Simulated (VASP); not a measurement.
# Cu2O in VASP: notebook

Cu2O is run at these levels: r2SCAN, HSE06; tasks: single point.

Program: VASP 6.6.1. These are calculated values, not measurements. Logs are shortened: lines on timing, memory, paths and dates and some standing lists are left out, and cuts for length are marked.

### Step 1. The cell of the first run

Symmetry: P4_2/nnm, No. 134, tetragonal system. The conventional cell has a = 4.161 Å, b = 4.161 Å, c = 4.394 Å, α = 90.00°, β = 90.00°, γ = 90.00°. Within 2.4 Å of Cu (site symmetry 2/m) lie 2 O at 1.84 Å. O (site symmetry -42m) has 4 Cu at 1.84 Å within 2.4 Å.

### Step 2. Single point, r2SCAN (epitaxial xy strain -2.0%)

POSCAR reads:

```
Cu2O
1.0
    4.1611586922      0.0000000000      0.0000000000
    0.0000000000      4.1611586922      0.0000000000
    0.0000000000      0.0000000000      4.3940664123
Cu O
4 2
Direct
    0.2500000000      0.2500000000      0.7500000000
    0.7500000000      0.2500000000      0.2500000000
    0.2500000000      0.7500000000      0.2500000000
    0.7500000000      0.7500000000      0.7500000000
    0.5000000000      0.5000000000      0.5000000000
    0.0000000000      0.0000000000      0.0000000000
```

INCAR.step1 reads:

```
SYSTEM = Cu2O
PREC     = Accurate       ! precision mode
ENCUT    = 660            ! plane-wave cutoff, eV
ISMEAR   = 0              ! smearing method
SIGMA    = 0.01           ! smearing width, eV
LREAL    = .False.        ! projectors in reciprocal space
LASPH    = .True.         ! aspherical terms in the spheres
NELM     = 120            ! most SCF steps
NBANDS   = 37             ! bands
GGA      = PE             ! functional
ALGO     = Normal         ! electronic algorithm
EDIFF    = 1E-5           ! SCF threshold, eV
LWAVE    = .True.         ! write WAVECAR
LCHARG   = .False.        ! write CHGCAR
GGA_COMPAT= .False.
```

INCAR.step2 reads:

```
SYSTEM = Cu2O
PREC     = Accurate       ! precision mode
ENCUT    = 660            ! plane-wave cutoff, eV
EDIFF    = 1E-6           ! SCF threshold, eV
ISMEAR   = 0              ! smearing method
SIGMA    = 0.01           ! smearing width, eV
LREAL    = .False.        ! projectors in reciprocal space
LASPH    = .True.         ! aspherical terms in the spheres
NELM     = 120            ! most SCF steps
ALGO     = Normal         ! electronic algorithm
ISIF     = 2              ! what is computed and relaxed
LWAVE    = .False.        ! write WAVECAR
LCHARG   = .False.        ! write CHGCAR
METAGGA  = R2SCAN         ! meta-GGA
LMIXTAU  = .True.       
NBANDS   = 37             ! bands
ISTART   = 1            
GGA_COMPAT= .False.
```

KPOINTS reads:

```
Automatic mesh
0
Gamma
  6 6 6
  0 0 0
```

Potentials or basis: VASP PAW PBE potentials, release 64 (Cu, O).

Run with:

```console
$ cat potpaw_PBE.64/Cu/POTCAR potpaw_PBE.64/O/POTCAR > POTCAR
$ cp INCAR.step1 INCAR
$ mpirun -np 1 vasp_std > vasp.out
$ cp INCAR.step2 INCAR
$ mpirun -np 1 vasp_std > vasp.out
```

OUTCAR:

```text
SYSTEM = Cu2O
   PREC = Accurate
   ENCUT = 660
   EDIFF = 1E-6
   ISMEAR = 0
   LREAL = .False.
   LASPH = .True.
   NELM = 120
   ISIF = 2
   METAGGA = R2SCAN
   ISTART = 1

 ion  position               nearest neighbor table
   1  0.250  0.250  0.750-   5 1.84   6 1.84
   2  0.750  0.250  0.250-   5 1.84   6 1.84
   3  0.250  0.750  0.250-   5 1.84   6 1.84
   4  0.750  0.750  0.750-   5 1.84   6 1.84
   5  0.500  0.500  0.500-   1 1.84   2 1.84   3 1.84   4 1.84
   6  0.000  0.000  0.000-   1 1.84   2 1.84   3 1.84   4 1.84

  LATTYP: Found a simple tetragonal cell.
 ALAT       =     4.1611586922
 C/A-ratio  =     1.0559718428

  Lattice vectors:

 A1 = (   4.1611586922,   0.0000000000,   0.0000000000)
 A2 = (   0.0000000000,   4.1611586922,   0.0000000000)
 A3 = (   0.0000000000,   0.0000000000,   4.3940664123)

Analysis of symmetry for initial positions (statically):
=====================================================================
 Subroutine PRICEL returns:
 Original cell was already a primitive cell.

 Routine SETGRP: Setting up the symmetry group for a
 simple tetragonal supercell.

 Subroutine GETGRP returns: Found 16 space group operations
 (whereof  8 operations were pure point group operations)
 out of a pool of 16 trial point group operations.

The static configuration has the point symmetry D_2d.
 The point group associated with its full space group is D_4h.

Analysis of symmetry for dynamics (positions and initial velocities):
=====================================================================
 Subroutine PRICEL returns:
 Original cell was already a primitive cell.

 Routine SETGRP: Setting up the symmetry group for a
 simple tetragonal supercell.

 Subroutine GETGRP returns: Found 16 space group operations
 (whereof  8 operations were pure point group operations)
 out of a pool of 16 trial point group operations.

The dynamic configuration has the point symmetry D_2d.
 The point group associated with its full space group is D_4h.

 Subroutine INISYM returns: Found 16 space group operations
 (whereof  8 operations are pure point group operations),
 and found     1 'primitive' translations

----------------------------------------------------------------------------------------

                                     Primitive cell

  volume of cell :      76.0843

  direct lattice vectors                    reciprocal lattice vectors
     4.161158692  0.000000000  0.000000000     0.240317679  0.000000000  0.000000000
     0.000000000  4.161158692  0.000000000     0.000000000  0.240317679  0.000000000
     0.000000000  0.000000000  4.394066412     0.000000000  0.000000000  0.227579628

  length of vectors
     4.161158692  4.161158692  4.394066412     0.240317679  0.240317679  0.227579628

  position of ions in fractional coordinates (direct lattice)
     0.250000000  0.250000000  0.750000000
     0.750000000  0.250000000  0.250000000
     0.250000000  0.750000000  0.250000000
     0.750000000  0.750000000  0.750000000
     0.500000000  0.500000000  0.500000000
     0.000000000  0.000000000  0.000000000

  ion indices of the primitive-cell ions
   primitive index   ion index
                 1           1
                 2           2
                 3           3
                 4           4
                 5           5
                 6           6

----------------------------------------------------------------------------------------

 KPOINTS: Automatic mesh

Automatic generation of k-mesh.
 Grid dimensions read from file:
 generate k-points for:    6    6    6

 Generating k-lattice:

  Cartesian coordinates                     Fractional coordinates (reciprocal lattice)
     0.040052947  0.000000000  0.000000000     0.166666667  0.000000000  0.000000000
     0.000000000  0.040052947  0.000000000     0.000000000  0.166666667  0.000000000
     0.000000000  0.000000000  0.037929938     0.000000000  0.000000000  0.166666667

  Length of vectors
     0.040052947  0.040052947  0.037929938

[... 53 lines left out ...]
  band No.  band energies     occupation
      1     -16.6511      2.00000
      2     -15.9190      2.00000
      3      -2.9631      2.00000
      4      -2.7323      2.00000
      5      -2.7323      2.00000
      6      -0.4122      2.00000
[... 29 lines left out ...]
     36      14.8194      0.00000
     37      14.8194      0.00000

 k-point     2 :       0.1667    0.0000    0.0000
  band No.  band energies     occupation
      1     -16.6006      2.00000
      2     -15.9661      2.00000
      3      -2.8507      2.00000
      4      -2.6692      2.00000
      5      -2.6296      2.00000
      6      -0.8667      2.00000
[... 29 lines left out ...]
     36      13.6081      0.00000
     37      14.2446      0.00000

 k-point     3 :       0.3333    0.0000    0.0000
  band No.  band energies     occupation
      1     -16.4634      2.00000
      2     -16.0965      2.00000
      3      -2.5432      2.00000
      4      -2.4650      2.00000
      5      -2.3602      2.00000
      6      -1.5369      2.00000
[... 29 lines left out ...]
     36      13.2203      0.00000
     37      13.4473      0.00000

 k-point     4 :       0.5000    0.0000    0.0000
  band No.  band energies     occupation
      1     -16.2783      2.00000
      2     -16.2783      2.00000
      3      -2.2105      2.00000
      4      -2.2105      2.00000
      5      -2.0902      2.00000
      6      -2.0902      2.00000
[... 29 lines left out ...]
     36      13.0981      0.00000
     37      14.9188      0.00000
[... 683 lines left out ...]
      1     -16.4408      2.00000
      2     -16.1231      2.00000
      3      -2.7882      2.00000
      4      -2.3580      2.00000
      5      -2.0753      2.00000
      6      -1.8185      2.00000
[... 29 lines left out ...]
     36      13.6249      0.00000
     37      14.6296      0.00000

 k-point    23 :       0.3333    0.0000    0.3333
  band No.  band energies     occupation
      1     -16.3639      2.00000
      2     -16.1799      2.00000
      3      -2.9090      2.00000
      4      -2.5686      2.00000
      5      -1.8889      2.00000
      6      -1.7227      2.00000
[... 29 lines left out ...]
     36      13.7560      0.00000
     37      16.1388      0.00000

 k-point    24 :       0.5000    0.0000    0.3333
  band No.  band energies     occupation
      1     -16.2668      2.00000
      2     -16.2668      2.00000
      3      -2.8305      2.00000
      4      -2.8305      2.00000
      5      -1.7100      2.00000
      6      -1.7100      2.00000
[... 29 lines left out ...]
     36      13.0236      0.00000
     37      17.1362      0.00000

 [... further k-points ...]

------------------------ aborting loop because EDIFF is reached ----------------------------------------

  FORCE on cell =-STRESS in cart. coord.  units (eV):
  Direction    XX          YY          ZZ          XY          YZ          ZX
  --------------------------------------------------------------------------------------
  -------------------------------------------------------------------------------------
  Total        0.8851455      0.8851455      0.4561377      0.0000000      0.0000000     -0.0000000
  in kB       18.6393207     18.6393207      9.6053095      0.0000000      0.0000000     -0.0000000
  external PRESSURE =      15.6279836 kB  Pullay stress =       0.0000000 kB

 VOLUME and BASIS-vectors are now :
 -----------------------------------------------------------------------------
  energy-cutoff  :      660.00
  volume of cell :       76.08
      direct lattice vectors                 reciprocal lattice vectors
     4.161158692  0.000000000  0.000000000     0.240317679  0.000000000  0.000000000
     0.000000000  4.161158692  0.000000000     0.000000000  0.240317679  0.000000000
     0.000000000  0.000000000  4.394066412     0.000000000  0.000000000  0.227579628

 POSITION                                       TOTAL-FORCE (eV/Angst)
 -----------------------------------------------------------------------------------
      1.04029      1.04029      3.29555        -0.000000     -0.000000      0.000000
      3.12087      1.04029      1.09852         0.000000     -0.000000     -0.000000
      1.04029      3.12087      1.09852         0.000000      0.000000      0.000000
      3.12087      3.12087      3.29555        -0.000000      0.000000     -0.000000
      2.08058      2.08058      2.19703         0.000000      0.000000      0.000000
      0.00000      0.00000      0.00000         0.000000      0.000000      0.000000
 -----------------------------------------------------------------------------------
    total drift:                                0.000000     -0.000000      0.000000

  FREE ENERGIE OF THE ION-ELECTRON SYSTEM (eV)
  ---------------------------------------------------
  free  energy   TOTEN  =       -58.2084528868 eV

  energy  without entropy=      -58.2084528868  energy(sigma->0) =      -58.20845289
```

Run time: 13 min. Hardware: 1 thread of Intel Xeon 8259CL, shared host; peak memory 0.31 GiB.

What came out:

```yaml
Free_energy: -58.2085 eV
Pressure: 1.6 GPa
Band_gap_on_the_k_mesh: 0.75 eV
```

Stress tensor (GPa, compression positive):
```
1.86 0.00 0.00
0.00 1.86 0.00
0.00 0.00 0.96
```

Caveat: the cell differs from its parent crystal (epitaxial xy strain -2.0%); the PAW data sets were made with another functional, which shifts forces and pressure a little. A k mesh can miss the band edges.

### Step 3. Single point, r2SCAN (epitaxial xy strain -1.0%)

Edit POSCAR of step 2 so:

```diff
@@ -2,5 +2,5 @@
 1.0
-    4.1611586922      0.0000000000      0.0000000000
-    0.0000000000      4.1611586922      0.0000000000
-    0.0000000000      0.0000000000      4.3940664123
+    4.2036194952      0.0000000000      0.0000000000
+    0.0000000000      4.2036194952      0.0000000000
+    0.0000000000      0.0000000000      4.3194894659
 Cu O
```

INCAR.step1 reads:

```
PREC = Accurate ; ENCUT = 660
ISMEAR = 0 ; SIGMA = 0.01
LREAL = F ; LASPH = T
NELM = 120 ; NBANDS = 37
GGA = PE ; ALGO = Normal
EDIFF = 1E-5 ; LWAVE = T
LCHARG = F ; GGA_COMPAT = F
```

INCAR.step2 reads:

```
PREC = Accurate ; ENCUT = 660
EDIFF = 1E-6 ; ISMEAR = 0
SIGMA = 0.01 ; LREAL = F
LASPH = T ; NELM = 120
ALGO = Normal ; ISIF = 2
LWAVE = F ; LCHARG = F
METAGGA = R2SCAN ; LMIXTAU = T
NBANDS = 37 ; ISTART = 1
GGA_COMPAT = F
```

KPOINTS reads:

```
regular mesh
0
Gamma
  6 6 6
```

Potentials or basis: VASP PAW PBE potentials, release 64 (Cu, O).

Run with:

```console
$ cat potpaw_PBE.64/Cu/POTCAR potpaw_PBE.64/O/POTCAR > POTCAR
$ cp INCAR.step1 INCAR
$ mpirun -np 1 vasp_std > vasp.out
$ cp INCAR.step2 INCAR
$ mpirun -np 1 vasp_std > vasp.out
```

It took 9.9 min on 1 thread of Intel Xeon 8259CL, shared host; peak memory 0.29 GiB.

It converged, with:

| Quantity | Value |
| --- | --- |
| Free energy | -58.2159 eV |
| Pressure | 1.2 GPa |
| Band gap on the k mesh | 0.77 eV |

Stress tensor (GPa, compression positive):
```
1.35 0.00 0.00
0.00 1.35 0.00
0.00 0.00 0.87
```

Levels at points of the mesh, in eV from the valence-band top:
| k point | band 24 | band 25 | band 26 | band 27 | band 28 | band 29 | band 30 | band 31 | band 32 | band 33 |
| --- | --- | --- | --- | --- | --- | --- | --- | --- | --- | --- |
| (0.00, 0.00, 0.00) | -1.70 | -1.70 | -0.07 | 0.00 | 0.00 | 0.77 | 1.32 | 1.57 | 8.25 | 8.66 |
| (0.50, 0.00, 0.00) | -1.84 | -1.32 | -1.32 | -0.42 | -0.42 | 2.54 | 2.54 | 4.51 | 4.51 | 7.74 |
| (0.50, 0.50, 0.00) | -1.56 | -1.34 | -1.34 | -0.67 | -0.67 | 2.17 | 2.17 | 4.19 | 4.19 | 6.97 |
| (0.00, 0.00, 0.50) | -1.80 | -1.33 | -1.33 | -0.39 | -0.39 | 2.51 | 2.51 | 4.52 | 4.52 | 8.09 |
| (0.50, 0.00, 0.50) | -1.63 | -1.34 | -1.34 | -0.70 | -0.70 | 2.20 | 2.20 | 4.15 | 4.15 | 7.40 |
| (0.50, 0.50, 0.50) | -1.75 | -0.97 | -0.64 | -0.64 | -0.61 | 2.58 | 2.76 | 2.76 | 5.25 | 5.30 |

Caveat: the cell differs from its parent crystal (epitaxial xy strain -1.0%); the PAW data sets were made with another functional, which shifts forces and pressure a little. A k mesh can miss the band edges.

### Step 4. Single point, r2SCAN (epitaxial xy strain +1.0%)

Edit POSCAR of step 3 so:

```diff
@@ -2,5 +2,5 @@
 1.0
-    4.2036194952      0.0000000000      0.0000000000
-    0.0000000000      4.2036194952      0.0000000000
-    0.0000000000      0.0000000000      4.3194894659
+    4.2885411012      0.0000000000      0.0000000000
+    0.0000000000      4.2885411012      0.0000000000
+    0.0000000000      0.0000000000      4.1711768499
 Cu O
```

INCAR.step1 reads:

```
PREC = Accurate
ENCUT = 660
ISMEAR = 0
SIGMA = 0.01
LREAL = F
LASPH = T
NELM = 120
NBANDS = 37
GGA = PE
ALGO = Normal
EDIFF = 1E-5
LWAVE = T
LCHARG = F
GGA_COMPAT = F
```

INCAR.step2 reads:

```
PREC = Accurate
ENCUT = 660
EDIFF = 1E-6
ISMEAR = 0
SIGMA = 0.01
LREAL = F
LASPH = T
NELM = 120
ALGO = Normal
ISIF = 2
LWAVE = F
LCHARG = F
METAGGA = R2SCAN
LMIXTAU = T
NBANDS = 37
ISTART = 1
GGA_COMPAT = F
```

KPOINTS reads:

```
Automatic mesh
0
Gamma
  6 6 6
```

Run with:

```console
$ cat potpaw_PBE.64/Cu/POTCAR potpaw_PBE.64/O/POTCAR > POTCAR
$ cp INCAR.step1 INCAR
$ mpirun -np 1 vasp_std > vasp.out
$ cp INCAR.step2 INCAR
$ mpirun -np 1 vasp_std > vasp.out
```

It took 8.9 min on 1 thread of Intel Xeon 8259CL, shared host; peak memory 0.3 GiB.

Results (log left out):

```yaml
Free_energy: -58.2185 eV
Pressure: 0.5 GPa
Band_gap_on_the_k_mesh: 0.74 eV
```

Stress tensor (GPa, compression positive):
```
0.31 0.00 0.00
0.00 0.31 0.00
0.00 0.00 0.88
```

Levels at points of the mesh, in eV from the valence-band top:
```tsv
k point	band 25	band 26	band 27	band 28	band 29	band 30	band 31	band 32
(0.00, 0.00, 0.00)	-1.70	-0.07	-0.07	0.00	0.74	1.31	1.58	8.33
(0.50, 0.00, 0.00)	-1.34	-1.34	-0.42	-0.42	2.49	2.49	4.50	4.50
(0.50, 0.50, 0.00)	-1.35	-1.35	-0.73	-0.73	2.19	2.19	4.10	4.10
(0.00, 0.00, 0.50)	-1.34	-1.34	-0.45	-0.45	2.52	2.52	4.48	4.48
(0.50, 0.00, 0.50)	-1.35	-1.35	-0.70	-0.70	2.16	2.16	4.15	4.15
(0.50, 0.50, 0.50)	-0.99	-0.66	-0.64	-0.64	2.63	2.63	2.81	5.22
```

Caveat: the cell differs from its parent crystal (epitaxial xy strain +1.0%); the PAW data sets were made with another functional, which shifts forces and pressure a little. A k mesh can miss the band edges.

### Step 5. Single point, HSE06

This run uses another cell than the first one, of 12.76 Å³/atom.

Edit POSCAR of step 4 so:

```diff
@@ -2,5 +2,5 @@
 1.0
-    4.2885411012      0.0000000000      0.0000000000
-    0.0000000000      4.2885411012      0.0000000000
-    0.0000000000      0.0000000000      4.1711768499
+    4.2460802982      0.0000000000      0.0000000000
+    0.0000000000      4.2460802982      0.0000000000
+    0.0000000000      0.0000000000      4.2460802982
 Cu O
```

INCAR.step1 reads:

```
SYSTEM = Cu2O
ALGO     = Normal         ! electronic algorithm
EDIFF    = 1E-5           ! SCF threshold, eV
ENCUT    = 520            ! plane-wave cutoff, eV
GGA      = PE             ! functional
GGA_COMPAT= .FALSE.      
ISIF     = 2              ! what is computed and relaxed
ISMEAR   = 0              ! smearing method
KPAR     = 4            
LASPH    = .TRUE.         ! aspherical terms in the spheres
LREAL    = .FALSE.        ! projectors in reciprocal space
LWAVE    = .TRUE.         ! write WAVECAR
NBANDS   = 37             ! bands
NELM     = 120            ! most SCF steps
PREC     = Accurate       ! precision mode
SIGMA    = 0.01           ! smearing width, eV
```

INCAR.step2 reads:

```
SYSTEM = Cu2O
ALGO     = Normal         ! electronic algorithm
EDIFF    = 1E-6           ! SCF threshold, eV
ENCUT    = 520            ! plane-wave cutoff, eV
GGA      = PE             ! functional
GGA_COMPAT= .FALSE.      
HFSCREEN = 0.2079         ! screening, 1/A
ISIF     = 2              ! what is computed and relaxed
ISMEAR   = 0              ! smearing method
ISTART   = 1            
KPAR     = 4            
LASPH    = .TRUE.         ! aspherical terms in the spheres
LCHARG   = .TRUE.         ! write CHGCAR
LHFCALC  = .TRUE.         ! exact exchange
LREAL    = .FALSE.        ! projectors in reciprocal space
LVHAR    = .TRUE.       
LWAVE    = .FALSE.        ! write WAVECAR
NBANDS   = 37             ! bands
NELM     = 120            ! most SCF steps
PREC     = Accurate       ! precision mode
PRECFOCK = Normal       
SIGMA    = 0.01           ! smearing width, eV
```

KPOINTS reads:

```
k-points
0
G
  4 4 4
  0 0 0
```

Run with:

```console
$ cat potpaw_PBE.64/Cu/POTCAR potpaw_PBE.64/O/POTCAR > POTCAR
$ cp INCAR.step1 INCAR
$ mpirun -np 4 vasp_std > vasp.out
$ cp INCAR.step2 INCAR
$ mpirun -np 4 vasp_std > vasp.out
```

Wall time 32 min (4 MPI ranks of AMD EPYC 7R13 (Zen 3), shared host); peak memory 0.29 GiB.

It converged, with:

- Free energy: -31.6268 eV
- Pressure: 3.9 GPa
- Band gap on the k mesh: 2.05 eV

Levels at points of the mesh, in eV from the valence-band top:
```tsv
k point	band 25	band 26	band 27	band 28	band 29	band 30	band 31	band 32
(0.00, 0.00, 0.00)	-2.29	0.00	0.00	0.00	2.05	2.46	2.46	10.15
(0.50, 0.00, 0.00)	-1.75	-1.75	-0.33	-0.33	3.85	3.85	5.64	5.64
(0.50, 0.50, 0.00)	-1.78	-1.78	-0.71	-0.71	3.38	3.38	5.53	5.53
(0.50, 0.50, 0.50)	-0.92	-0.78	-0.78	-0.78	3.82	3.82	3.82	6.84
```

Caveat: the cell stands under pressure; the PAW data sets were made with another functional, which shifts forces and pressure a little.

### Step 6. The runs side by side

| level | cell | k mesh | cutoff (eV) | grid for exact exchange (PRECFOCK) | share of exact exchange | screening parameter | gap on the mesh (eV) | pressure (GPa) |
| --- | --- | --- | --- | --- | --- | --- | --- | --- |
| r2SCAN | a = 4.161, b = 4.161, c = 4.394 Å, 6 atoms | 6 × 6 × 6 | 660 | - | - | - | 0.75 | 1.6 |
| r2SCAN | a = 4.204, b = 4.204, c = 4.319 Å, 6 atoms | 6 × 6 × 6 | 660 | - | - | - | 0.77 | 1.2 |
| r2SCAN | a = 4.289, b = 4.289, c = 4.171 Å, 6 atoms | 6 × 6 × 6 | 660 | - | - | - | 0.74 | 0.5 |
| HSE06 | a = 4.246 Å, 6 atoms | 4 × 4 × 4 | 520 | Normal | 0.25 | 0.2079 1/Å | 2.05 | 3.9 |

Alike in all rows: task single point; potentials or basis VASP PAW PBE potentials, release 64 (Cu, O); no spin polarisation; smearing gaussian 0.01 eV.

Caveats: the PAW data sets were made with another functional, which shifts forces and pressure a little; the cell stands under pressure (at least some runs).

Total energies depend on the potentials used, so only differences within one code and one set of settings carry meaning.
